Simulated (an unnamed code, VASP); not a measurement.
## Ge: VASP beside the unnamed code

The input POSCAR:

```
Ge
1.0
    1.3971490000     -2.6005160000      0.0000000000
    1.3971490000      2.6005160000      0.0000000000
    0.0000000000      0.0000000000      2.6172840700
Ge
1
Direct
    0.5000000000      0.5000000000      0.0000000000
```

File INCAR.step1:

```
SYSTEM = Ge
ALGO = Normal
EDIFF = 1E-4
ENCUT = 520
GGA = PE
ISMEAR = 0
LASPH = .True.
LCHARG = .False.
LREAL = .False.
LWAVE = .True.
NBANDS = 13
NELM = 100
PREC = Accurate
SIGMA = 0.15
```

INCAR.step2

```
SYSTEM = Ge
ALGO = Normal
EDIFF = 1E-7
ENCUT = 520
ISIF = 2
ISMEAR = 0
ISTART = 1
LASPH = .True.
LCHARG = .False.
LMIXTAU = .True.
LREAL = .False.
LWAVE = .False.
METAGGA = R2SCAN
NBANDS = 13
NELM = 100
PREC = Accurate
SIGMA = 0.15
```

File KPOINTS:

```
k-points
0
Gamma
  20 20 18
  0 0 0
```

Input for the unnamed code:

```yaml
crystal:
  lattice:
    - [1.397149, -2.600516, 0.0]
    - [1.397149, 2.600516, 0.0]
    - [0.0, 0.0, 2.61728407]
  atoms:
    - { symbol: Ge, position: [0.5, 0.5, 0.0] }
basis:
  ecutwfc: 500
kpoints:
  mp_grid: { grid: [20, 20, 18] }
hamiltonian:
  xc: r2scan
scf:
  occupations: { method: gaussian, width: 0.15 }
output:
  forces: true
  stress: true
  eigenvalues: true
```

Change from the starting cell: strain +0.000 along x and y, -0.030 along z, atoms carried along.

Alike in both runs: task single point; functional r2SCAN; k mesh 20 × 20 × 18; occupations gaussian, width 0.15 eV; no spin polarisation.

|  | VASP | unnamed code |
| --- | --- | --- |
| version | VASP 6.6.1 | unnamed code |
| potentials or method | VASP PAW PBE potentials, release 64 (Ge_d) | scalar-relativistic, plane waves, PAW |
| plane-wave cutoff (eV) | 520 | 500 |
| valence electrons in the cell | 14 | 14 |

```tsv
	VASP	unnamed code	unnamed code less VASP
gap on the k mesh at the Fermi level (eV)	none	none	-
pressure (GPa)	-1.1	-1.0	+0.10
traceless stress, the component that is largest in VASP (GPa)	3.57	3.53	-0.037
```

VASP's potentials were made for PBE, not for r2SCAN. A gap of «none» marks a metal or a gap that the smearing closes. With one functional, cell and mesh, what is left measures potentials, basis and numerics.

Cost of the runs:

- unnamed code: 12 s of wall time on 1 thread of an Intel Xeon 6975P-C (Granite Rapids), started by `dft run input.yaml --threads 1 --pin off --max-ram 2560MiB --backend cpu --events-out ev --progress --plain --runs-dir out`.

Each time is that of a single run on a shared host, so it is rough. A run may also have computed things that aren't shown. The unnamed code was a development build. These times show the scale of the cost.
